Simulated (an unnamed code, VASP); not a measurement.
# One calculation of Ru2C5, two programs

```
Ru C
1.0
     2.53406    0.00000    0.00000
    -1.26703    2.19456    0.00000
     0.00000    0.00000   32.92054
Ru C
4 10
Direct
  0.66667 0.33333 0.96643
  0.33333 0.66667 0.90009
  0.33333 0.66667 0.03357
  0.66667 0.33333 0.09991
  0.33333 0.66667 0.50000
  0.66667 0.33333 0.50000
  0.00000 0.00000 0.63020
  0.66667 0.33333 0.63020
  0.00000 0.00000 0.36980
  0.33333 0.66667 0.36980
  0.66667 0.33333 0.76074
  0.33333 0.66667 0.76075
  0.33333 0.66667 0.23926
  0.66667 0.33333 0.23925
```

Alike in both runs: functional PBE; k mesh 12 × 12 × 1; occupations gaussian, width 0.1 eV; no spin polarisation.

The unnamed code relaxed the structure, and its values are those at the end. VASP's run is a single point on that final structure, the one shown.

|  | VASP | unnamed code |
| --- | --- | --- |
| version | VASP 6.6.1 | unnamed code |
| potentials or method | VASP PAW PBE potentials, release 64 (Ru_pv, C) | scalar-relativistic, plane waves, PAW |
| plane-wave cutoff (eV) | 520 | 420 |
| valence electrons in the cell | 96 | 104 |

|  | VASP | unnamed code | unnamed code less VASP |
| --- | --- | --- | --- |
| gap on the k mesh at the Fermi level (eV) | none | none | - |
| pressure (GPa) | 0.3 | 0.0 | -0.30 |

A gap of «none» marks a metal or a gap that the smearing closes. VASP's potentials hold 96 valence electrons a cell and the unnamed code's 104, so a difference there can come from the potentials and not from the codes.

Time and hardware:

- unnamed code: 147 s of wall time on 3 threads of an Intel Xeon Platinum 8259CL (Skylake/Cascade Lake), started by `dft run input.yaml --threads 3 --pin off --max-ram 7680MiB --backend cpu --events-out ev --progress --plain --runs-dir out`.

Each time is that of a single run on a host shared with other jobs, which can slow it. The unnamed code's time covers its whole relaxation, of 20 steps. The unnamed code was a development build.
